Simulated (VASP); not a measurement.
# Dy3GaS2 (P-6m2) in VASP: notebook

Dy3GaS2 is run at these levels: PBE; tasks: single point.

All numbers are computed with VASP 6.6.1; they aren't measurements. Logs are shortened: lines on timing, memory, paths and dates and some standing lists are left out, and cuts for length are marked.

## (1) The cell of the first run

It takes space group P-6m2 (No. 187, hexagonal). The conventional cell has a = 3.719 Å, b = 3.719 Å, c = 11.398 Å, α = 90.00°, β = 90.00°, γ = 120.00°. Within 3.8 Å of Dy (site symmetry 3m) lie 3 S at 2.84 Å and 3 Ga at 2.98 Å and 7 Dy at 3.63 to 3.72 Å. Within 3.8 Å of Dy (site symmetry -6m2) lie 6 S at 2.79 Å and 8 Dy at 3.63 to 3.72 Å. Ga (site symmetry -6m2) has 6 Dy at 2.98 Å and 6 Ga at 3.72 Å and 2 S at 3.93 Å within 4.0 Å. Within 4.0 Å of S (site symmetry 3m) lie 6 Dy at 2.79 to 2.84 Å and 7 S at 3.55 to 3.72 Å and 1 Ga at 3.93 Å.

The cell was built from a structure type or drawn by symmetry, and may not be a known phase.

## (2) Single point, PBE

Input file INCAR:

```
SYSTEM = Dy3GaS2
PREC     = Accurate       ! precision mode
ENCUT    = 500            ! plane-wave cutoff, eV
EDIFF    = 1E-6           ! SCF threshold, eV
ISMEAR   = 0              ! smearing method
SIGMA    = 0.2            ! smearing width, eV
LREAL    = .False.        ! projectors in reciprocal space
LASPH    = .True.         ! aspherical terms in the spheres
NELM     = 200            ! most SCF steps
ALGO     = Normal         ! electronic algorithm
ISIF     = 2              ! what is computed and relaxed
LWAVE    = .False.        ! write WAVECAR
LCHARG   = .False.        ! write CHGCAR
GGA      = PE             ! functional
NBANDS   = 35             ! bands
GGA_COMPAT= .False.      
LMAXMIX  = 6              ! l up to which the mixer works
```

Input file KPOINTS:

```
regular mesh
0
Gamma
  4 4 2
  0 0 0
```

Input file POSCAR:

```
Dy3GaS2
1.0
    3.7192831270      0.0000000000      0.0000000000
   -1.8596415635      3.2209936719      0.0000000000
    0.0000000000      0.0000000000     11.3980773921
Dy Ga S
3 1 2
Direct
    0.0000000000      0.0000000000      0.3187915298
    0.0000000000      0.0000000000      0.6812084702
    0.0000000000      0.0000000000      0.0000000000
    0.3333333333      0.6666666667      0.5000000000
    0.3333333333      0.6666666667      0.8443918788
    0.3333333333      0.6666666667      0.1556081212
```

Potentials or basis: VASP PAW PBE potentials, release 64 (Dy_3, Ga_d, S), 4f in core.

Run with:

```
$ cat potpaw_PBE.64/Dy_3/POTCAR potpaw_PBE.64/Ga_d/POTCAR potpaw_PBE.64/S/POTCAR > POTCAR
$ mpirun -np 1 vasp_std > vasp.out
```

OUTCAR:

```text
SYSTEM = Dy3GaS2
   PREC = Accurate
   ENCUT = 500
   EDIFF = 1E-6
   ISMEAR = 0
   LREAL = .False.
   LASPH = .True.
   NELM = 200
   ISIF = 2
   GGA = PE

 ion  position               nearest neighbor table
   1  0.000  0.000  0.319-   6 2.84   6 2.84   6 2.84   4 2.98   4 2.98   4 2.98   3 3.63
   2  0.000  0.000  0.681-   5 2.84   5 2.84   5 2.84   4 2.98   4 2.98   4 2.98   3 3.63
   3  0.000  0.000  0.000-   5 2.79   6 2.79   5 2.79   6 2.79   5 2.79   6 2.79   1 3.63   2 3.63

   4  0.333  0.667  0.500-   1 2.98   2 2.98   1 2.98   2 2.98   1 2.98   2 2.98
   5  0.333  0.667  0.844-   3 2.79   3 2.79   3 2.79   2 2.84   2 2.84   2 2.84
   6  0.333  0.667  0.156-   3 2.79   3 2.79   3 2.79   1 2.84   1 2.84   1 2.84

  LATTYP: Found a hexagonal cell.
 ALAT       =     3.7192831270
 C/A-ratio  =     3.0645898693

  Lattice vectors:

 A1 = (   3.7192831270,   0.0000000000,   0.0000000000)
 A2 = (  -1.8596415635,   3.2209936719,   0.0000000000)
 A3 = (   0.0000000000,   0.0000000000,  11.3980773921)

Analysis of symmetry for initial positions (statically):
=====================================================================
 Subroutine PRICEL returns:
 Original cell was already a primitive cell.

 Routine SETGRP: Setting up the symmetry group for a
 hexagonal supercell.

 Subroutine GETGRP returns: Found 12 space group operations
 (whereof 12 operations were pure point group operations)
 out of a pool of 24 trial point group operations.

The static configuration has the point symmetry D_3h.

Analysis of symmetry for dynamics (positions and initial velocities):
=====================================================================
 Subroutine PRICEL returns:
 Original cell was already a primitive cell.

 Routine SETGRP: Setting up the symmetry group for a
 hexagonal supercell.

 Subroutine GETGRP returns: Found 12 space group operations
 (whereof 12 operations were pure point group operations)
 out of a pool of 24 trial point group operations.

The dynamic configuration has the point symmetry D_3h.

 Subroutine INISYM returns: Found 12 space group operations
 (whereof 12 operations are pure point group operations),
 and found     1 'primitive' translations

----------------------------------------------------------------------------------------

                                     Primitive cell

  volume of cell :     136.5465

  direct lattice vectors                    reciprocal lattice vectors
     3.719283127  0.000000000  0.000000000     0.268869017  0.155231600  0.000000000
    -1.859641564  3.220993672  0.000000000     0.000000000  0.310463199  0.000000000
     0.000000000  0.000000000 11.398077392     0.000000000  0.000000000  0.087734095

  length of vectors
     3.719283127  3.719283127 11.398077392     0.310463199  0.310463199  0.087734095

  position of ions in fractional coordinates (direct lattice)
     0.000000000  0.000000000  0.318791530
     0.000000000  0.000000000  0.681208470
     0.000000000  0.000000000  0.000000000
     0.333333333  0.666666667  0.500000000
     0.333333333  0.666666667  0.844391879
     0.333333333  0.666666667  0.155608121

  ion indices of the primitive-cell ions
   primitive index   ion index
                 1           1
                 2           2
                 3           3
                 4           4
                 5           5
                 6           6

----------------------------------------------------------------------------------------

 KPOINTS: regular mesh

Automatic generation of k-mesh.
 Grid dimensions read from file:
 generate k-points for:    4    4    2

 Generating k-lattice:

  Cartesian coordinates                     Fractional coordinates (reciprocal lattice)
     0.067217254  0.038807900  0.000000000     0.250000000  0.000000000  0.000000000
     0.000000000  0.077615800  0.000000000     0.000000000  0.250000000  0.000000000
     0.000000000  0.000000000  0.043867047     0.000000000  0.000000000  0.500000000

  Length of vectors
     0.077615800  0.077615800  0.043867047

  Shift w.r.t. Gamma in fractional coordinates (k-lattice)
     0.000000000  0.000000000  0.000000000

 Subroutine IBZKPT returns following result:
 ===========================================

 Found      8 irreducible k-points:

 Following reciprocal coordinates:
            Coordinates               Weight
  0.000000  0.000000  0.000000      1.000000
  0.250000  0.000000  0.000000      6.000000
  0.500000  0.000000  0.000000      3.000000
  0.250000  0.250000  0.000000      6.000000
  0.000000  0.000000  0.500000      1.000000
  0.250000  0.000000  0.500000      6.000000
  0.500000  0.000000  0.500000      3.000000
  0.250000  0.250000  0.500000      6.000000
   k-points           NKPTS =      8   k-points in BZ     NKDIM =      8   number of bands    NBANDS=     35
   number of dos      NEDOS =    301   number of ions     NIONS =      6
   total plane-waves  NPLWV =  65856
   dimension x,y,z NGX =    28 NGY =   28 NGZ =   84
   dimension x,y,z NGXF=    56 NGYF=   56 NGZF=  168
   ions per type =               3   1   2
   NGX,Y,Z   is equivalent  to a cutoff of  12.52, 12.52, 12.25 a.u.
   NGXF,Y,Z  is equivalent  to a cutoff of  25.03, 25.03, 24.50 a.u.
 SYSTEM =  Dy3GaS2
   PREC   = accura    normal or accurate (medium, high low for compatibility)
   ISTART =      0    job   : 0-new  1-cont  2-samecut
   ICHARG =      2    charge: 1-file 2-atom 10-const
   ISPIN  =      1    spin polarized calculation?
   LNONCOLLINEAR =      F non collinear calculations
   LSORBIT =      F    spin-orbit coupling
   LASPH  =      T    aspherical Exc in radial PAW
   ENCUT  =  500.0 eV  36.75 Ry    6.06 a.u.   6.78  6.78 20.78*2*pi/ulx,y,z
   NELM   =    200;   NELMIN=  2; NELMDL= -5     # of ELM steps
   EDIFF  = 0.1E-05   stopping-criterion for ELM
   LREAL  =      F    real-space projection
   EDIFFG = 0.1E-04   stopping-criterion for IOM
   NSW    =      0    number of steps for IOM
   IBRION =     -1    ionic relax: 0-MD 1-quasi-New 2-CG
   NFREE  =      0    steps in history (QN), initial steepest desc. (CG)
   ISIF   =      2    stress and relaxation
   ISYM   =      2    0-nonsym 1-usesym 2-fastsym
   POTIM  = 0.5000    time-step for ionic-motion
   TEBEG  =    0.0;   TEEND  =   0.0 temperature during run
   PSTRESS=    0.0 pullay stress
   NELECT =      52.0000    total number of electrons
   NUPDOWN=      -1.0000    fix difference up-down
   EMIN   =  10.00;   EMAX   =-10.00  energy-range for DOS
   EFERMI =   0.00;   METHOD = LEGACY
   ISMEAR =     0;   SIGMA  =   0.20  broadening in eV -4-tet -1-fermi 0-gaus
   EFERMI_NEDOS =   21; number of points for ismear=-14 and -15
   IALGO  =     38    algorithm
   IMIX   =      4    mixing-type and parameters
     AMIX     =   0.40;   BMIX     =  1.00
     AMIX_MAG =   1.60;   BMIX_MAG =  1.00
  volume/ion in A,a.u.               =      22.76       153.58
  Fermi-wavevector in a.u.,A,eV,Ry     =   1.186631  2.242408 19.158272  1.408093
  Thomas-Fermi vector in A             =   2.322800
   LORBIT       =      0    0 simple, 1 ext, 2 COOP (PROOUT), +10 PAW based schemes
   GGA     = PE    functional components
   LHFCALC =     F    Hartree Fock is set to
   AEXX    =    0.0000 exact exchange contribution
   IVDW    =     0    specifies the selected vdW correction
   LEPSILON=     F    determine dielectric tensor
   LRPA    =     F    only Hartree local field effects (RPA)
 non-spin polarized calculation
 Gauss-broadening in eV      SIGMA  =   0.20
  energy-cutoff  :      500.00
  volume of cell :      136.55
 maximum number of plane-waves:      3486
 NGX is ok and might be reduce to    28
   NGX = 13   NGY = 13   NGZ = 41

 number of electron      52.0000006 magnetization

 Free energy of the ion-electron system (eV)
  ---------------------------------------------------
  ext. energy  EPLUGINS =         0.00000000
  ---------------------------------------------------
  free energy    TOTEN  =       -32.84408313 eV

  energy without entropy =      -32.80253558  energy(sigma->0) =      -32.82330935

 E-fermi :   5.0882     XC(G=0): -10.4059

 val. band max:        5.0054724447   @ k =   0.5000   0.0000   0.5000
 cond. band min:       5.2505031735   @ k =   0.0000   0.0000   0.5000
 fundamental gap:      0.2450307288
 Fermi energy:         5.0882395935

 k-point     1 :       0.0000    0.0000    0.0000
  band No.  band energies     occupation
      1     -18.6963      2.00000
      2     -18.4788      2.00000
      3     -18.3935      2.00000
      4     -18.3935      2.00000
      5     -18.3368      2.00000
      6     -18.3085      2.00000
[... 27 lines left out ...]
     34       7.2724      0.00000
     35       8.4947      0.00000

 k-point     2 :       0.2500    0.0000    0.0000
  band No.  band energies     occupation
      1     -18.6354      2.00000
      2     -18.6111      2.00000
      3     -18.4950      2.00000
      4     -18.4908      2.00000
      5     -18.4388      2.00000
      6     -18.4327      2.00000
[... 27 lines left out ...]
     34       8.2613      0.00000
     35       8.5077      0.00000

 k-point     3 :       0.5000    0.0000    0.0000
  band No.  band energies     occupation
      1     -18.8125      2.00000
      2     -18.6728      2.00000
      3     -18.6713      2.00000
      4     -18.5664      2.00000
      5     -18.4835      2.00000
      6     -18.3917      2.00000
[... 27 lines left out ...]
     34       9.7054      0.00000
     35       9.7782      0.00000

 k-point     4 :       0.2500    0.2500    0.0000
  band No.  band energies     occupation
      1     -18.7379      2.00000
      2     -18.6084      2.00000
      3     -18.6043      2.00000
      4     -18.5638      2.00000
      5     -18.5628      2.00000
      6     -18.4623      2.00000
[... 27 lines left out ...]
     34       8.8512      0.00000
     35       9.2852      0.00000

 k-point     5 :       0.0000    0.0000    0.5000
  band No.  band energies     occupation
      1     -18.7093      2.00000
      2     -18.4262      2.00000
      3     -18.3934      2.00000
      4     -18.3934      2.00000
      5     -18.3766      2.00000
      6     -18.3104      2.00000
[... 27 lines left out ...]
     34       8.1549      0.00000
     35       8.1639      0.00000

 k-point     6 :       0.2500    0.0000    0.5000
  band No.  band energies     occupation
      1     -18.6464      2.00000
      2     -18.6105      2.00000
      3     -18.4975      2.00000
      4     -18.4898      2.00000
      5     -18.4387      2.00000
      6     -18.3850      2.00000
[... 27 lines left out ...]
     34       8.0405      0.00000
     35       8.3429      0.00000

 k-point     7 :       0.5000    0.0000    0.5000
  band No.  band energies     occupation
      1     -18.8120      2.00000
      2     -18.6812      2.00000
      3     -18.6633      2.00000
      4     -18.5770      2.00000
      5     -18.4835      2.00000
      6     -18.3940      2.00000
[... 27 lines left out ...]
     34       9.3548      0.00000
     35       9.5660      0.00000

 k-point     8 :       0.2500    0.2500    0.5000
  band No.  band energies     occupation
      1     -18.7375      2.00000
      2     -18.6154      2.00000
      3     -18.5974      2.00000
      4     -18.5747      2.00000
      5     -18.5627      2.00000
      6     -18.4660      2.00000
[... 27 lines left out ...]
     34       9.0030      0.00000
     35       9.1703      0.00000

------------------------ aborting loop because EDIFF is reached ----------------------------------------

  FORCE on cell =-STRESS in cart. coord.  units (eV):
  Direction    XX          YY          ZZ          XY          YZ          ZX
  --------------------------------------------------------------------------------------
  -------------------------------------------------------------------------------------
  Total        0.5116199      0.5116199      0.6354417      0.0000000      0.0000000     -0.0000000
  in kB        6.0031240      6.0031240      7.4559946      0.0000000      0.0000000     -0.0000000
  external PRESSURE =       6.4874142 kB  Pullay stress =       0.0000000 kB

 VOLUME and BASIS-vectors are now :
 -----------------------------------------------------------------------------
  energy-cutoff  :      500.00
  volume of cell :      136.55
      direct lattice vectors                 reciprocal lattice vectors
     3.719283127  0.000000000  0.000000000     0.268869017  0.155231600  0.000000000
    -1.859641564  3.220993672  0.000000000     0.000000000  0.310463199  0.000000000
     0.000000000  0.000000000 11.398077392     0.000000000  0.000000000  0.087734095

 POSITION                                       TOTAL-FORCE (eV/Angst)
 -----------------------------------------------------------------------------------
      0.00000      0.00000      3.63361        -0.000000      0.000000     -0.006166
      0.00000      0.00000      7.76447        -0.000000      0.000000      0.006166
      0.00000      0.00000      0.00000        -0.000000      0.000000      0.000000
     -0.00000      2.14733      5.69904         0.000000      0.000000      0.000000
     -0.00000      2.14733      9.62444        -0.000000     -0.000000     -0.032749
     -0.00000      2.14733      1.77363        -0.000000     -0.000000      0.032749
 -----------------------------------------------------------------------------------
    total drift:                               -0.000002      0.000001     -0.000000

  FREE ENERGIE OF THE ION-ELECTRON SYSTEM (eV)
  ---------------------------------------------------
  free  energy   TOTEN  =       -32.8440831287 eV

  energy  without entropy=      -32.8025355797  energy(sigma->0) =      -32.82330935
```

Wall time 34 s (1 thread of Intel Xeon Platinum 8488C (Sapphire Rapids), shared host); peak memory 0.25 GiB.

What came out:

```yaml
Free_energy: -32.8441 eV
Pressure: 0.6 GPa
Largest_force: 0.033 eV/Å
Band_gap_on_the_k_mesh: zero (bands 26 and 27 overlap by 1.12 eV)
```

Forces on the atoms (eV/Å):
```
Dy   0.000  0.000 -0.006
Dy   0.000  0.000  0.006
Dy   0.000  0.000  0.000
Ga   0.000  0.000  0.000
S    0.000  0.000 -0.033
S    0.000  0.000  0.033
```

Caveat: the k points lie up to 0.49 Å⁻¹ apart, too coarse for converged energies and pressures of a metal; spin-orbit coupling is left out, which moves the levels of the heavy elements; the 4f electrons are frozen in the core, so they carry no moment and show no levels; the run has no spin polarisation.

## (3) Single point, PBE

This run uses another cell than the first one, of 23.24 Å³/atom.

Input file INCAR:

```
SYSTEM = Dy3GaS2
ALGO = Normal ; EDIFF = 1E-6
ENCUT = 500 ; GGA = PE
GGA_COMPAT = .False. ; ISIF = 2
ISMEAR = 0 ; LASPH = .True.
LCHARG = .False. ; LMAXMIX = 6
LREAL = .False. ; LWAVE = .False.
NBANDS = 35 ; NELM = 200
PREC = Accurate ; SIGMA = 0.2
```

Input file KPOINTS:

```
k-points
0
Gamma
  4 4 2
  0 0 0
```

Input file POSCAR:

```
Dy3GaS2
1.0
    3.8096536622     -0.0000000024      0.0000000000
   -1.9048268291      3.2992568523      0.0000000000
    0.0000000000      0.0000000000     11.0937497895
Dy Ga S
3 1 2
Direct
    0.3333333333      0.6666666667      0.6786924486
    0.3333333333      0.6666666667      0.3213075514
    0.3333333333      0.6666666667      0.0000000000
    0.6666666667      0.3333333333      0.5000000000
    0.0000000000      0.0000000000      0.8395512321
    0.0000000000      0.0000000000      0.1604487679
```

Potentials or basis: VASP PAW PBE potentials, release 64 (Dy_3, Ga_d, S), 4f in core.

Run with:

```
$ cat potpaw_PBE.64/Dy_3/POTCAR potpaw_PBE.64/Ga_d/POTCAR potpaw_PBE.64/S/POTCAR > POTCAR
$ mpirun -np 1 vasp_std > vasp.out
```

Wall time 31 s (1 thread of Intel Xeon Platinum 8488C (Sapphire Rapids), shared host); peak memory 0.25 GiB.

It converged, with:

```
Free energy            : -33.1481 eV
Pressure               : -0.3 GPa
Largest force          : 0.033 eV/Å
Band gap on the k mesh : zero (bands 26 and 27 overlap by 0.80 eV)
```

Forces on the atoms (eV/Å):
```
Dy   0.000  0.000 -0.001
Dy   0.000  0.000  0.001
Dy   0.000  0.000  0.000
Ga   0.000  0.000  0.000
S    0.000  0.000  0.033
S    0.000  0.000 -0.033
```

Levels at points of the mesh, in eV from the Fermi level:
```csv
k point,band 24,band 25,band 26,band 27,band 28,band 29
"(0.00, 0.00, 0.00)",-1.10,-1.09,0.76,0.76,1.42,1.43
"(0.50, 0.00, 0.00)",-2.20,-0.92,-0.88,0.35,0.58,1.13
"(0.00, 0.00, 0.50)",-2.29,0.20,0.43,1.08,1.08,1.13
"(0.50, 0.00, 0.50)",-2.15,-1.15,-0.42,-0.04,0.48,1.06
```

Caveat: the k points lie up to 0.48 Å⁻¹ apart, too coarse for converged energies and pressures of a metal; spin-orbit coupling is left out, which moves the levels of the heavy elements; the 4f electrons are frozen in the core, so they carry no moment and show no levels; the run has no spin polarisation. With open d or f shells a metallic result of PBE can be an artefact of self-interaction; +U or a hybrid may open a gap.
